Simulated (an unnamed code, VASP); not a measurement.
**La in VASP and in the unnamed code**

Contents of INCAR:

```
SYSTEM = La
PREC     = Accurate       ! precision mode
ENCUT    = 500            ! plane-wave cutoff, eV
EDIFF    = 1E-6           ! SCF threshold, eV
ISMEAR   = -1             ! smearing method
SIGMA    = 0.1            ! smearing width, eV
LREAL    = .False.        ! projectors in reciprocal space
LASPH    = .True.         ! aspherical terms in the spheres
NELM     = 200            ! most SCF steps
ALGO     = Normal         ! electronic algorithm
ISIF     = 2              ! what is computed and relaxed
LWAVE    = .False.        ! write WAVECAR
LCHARG   = .False.        ! write CHGCAR
GGA      = B5             ! functional
ALDAX    = 1.0          
AGGAX    = 1.0          
AGGAC    = 1.0          
ALDAC    = 0.0          
NBANDS   = 18             ! bands
GGA_COMPAT= .False.      
LMAXMIX  = 6              ! l up to which the mixer works
```

File KPOINTS:

```
regular mesh
0
Gamma
  11 11 6
  0 0 0
```

Contents of POSCAR:

```
La
1.0
   -2.2244611045      2.7037008332      1.9825917595
    2.7037008332     -2.2244611045      1.9825917595
    4.5089123241      4.5089123241     -1.1048633187
La
2
Direct
    0.0414961507      0.9585038493      0.0000000000
    0.7085038493      0.2914961507      0.5000000000
```

Input for the unnamed code:

```yaml
crystal:
  lattice:
    - [-2.2244611045, 2.7037008332, 1.9825917595]
    - [2.7037008332, -2.2244611045, 1.9825917595]
    - [4.5089123241, 4.5089123241, -1.1048633187]
  atoms:
    - { symbol: La, position: [0.0414961507, 0.9585038493, 0.0] }
    - { symbol: La, position: [0.7085038493, 0.2914961507, 0.5] }
hamiltonian:
  xc: blyp
  pseudopotentials:
    kind: paw
    paw:
      La: "pseudopotentials/La.paw"
basis:
  ecutwfc: 420
  fft_grid_basis: typed
kpoints:
  mp_grid: { grid: [11, 11, 6], shift: [0, 0, 0] }
magnetization:
  spin_polarized: false
scf:
  occupations: { method: fermi_dirac, width: 0.1 }
  lower_state_search: "off"
output:
  stress: true
  write_density: true
  write_potential: true
  elf: true
  volumetric_format: npy
```

Alike in both runs: task single point; functional BLYP; k mesh 11 × 11 × 6; occupations fermi-dirac, width 0.1 eV; no spin polarisation.

|  | VASP | unnamed code |
| --- | --- | --- |
| version | VASP 6.6.1 | unnamed code |
| potentials or method | VASP PAW PBE potentials, release 64 (La) | plane waves (420 eV) with PAW, scalar-relativistic |
| plane-wave cutoff (eV) | 500 | 420 |
| valence electrons in the cell | 22 | 22 |

|  | VASP | unnamed code | unnamed code less VASP |
| --- | --- | --- | --- |
| pressure (GPa) | -2.4 | -2.4 | +0.02 |
| traceless stress, the component that is largest in VASP (GPa) | -0.11 | -0.10 | +0.006 |

VASP's potentials were made for PBE, not for BLYP.

Spin-orbit coupling is off throughout.
